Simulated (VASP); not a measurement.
Input of a VASP 6.6.1 run:

The input INCAR:

```
  PREC = Accurate
  ENCUT = 520
  EDIFF = 1E-6
  ISMEAR = 0
  SIGMA = 0.1
  LREAL = F
  LASPH = T
  NELM = 80
  ALGO = Fast
  ISIF = 2
  LWAVE = F
  LCHARG = F
  GGA = PE
  NBANDS = 18
```

The input KPOINTS:

```
regular mesh
0
Gamma
  16 16 16
```

POSCAR

```
TiAl3
1.0
   -1.9111067713      1.9111067713      4.2806687947
    1.9111067713     -1.9111067713      4.2806687947
    1.9111067713      1.9111067713     -4.2806687947
Ti Al
1 3
Direct
    0.0000000000      0.0000000000      0.0000000000
    0.5000000000      0.5000000000      0.0000000000
    0.7500000000      0.2500000000      0.5000000000
    0.2500000000      0.7500000000      0.5000000000
```

Potentials or basis: VASP PAW PBE potentials, release 64 (Ti_sv, Al).

The run is started by

```sh
$ cat potpaw_PBE.64/Ti_sv/POTCAR potpaw_PBE.64/Al/POTCAR > POTCAR
$ mpirun -np 1 vasp_std > vasp.out
```

Q: Predict the band gap on the k mesh.

A: Zero (an odd number of electrons rules out a gap without spin polarisation).

Q: Predict the pressure.

A: 2.1 GPa.

Stress tensor (GPa, compression positive):
```
2.03 0.00 0.00
0.00 2.03 0.00
0.00 0.00 2.12
```

The PBE single point behind this (4 atoms in its input) took 11 min of wall time on one MPI rank of Intel Xeon 6975P-C (Granite Rapids). The host was shared with other jobs.
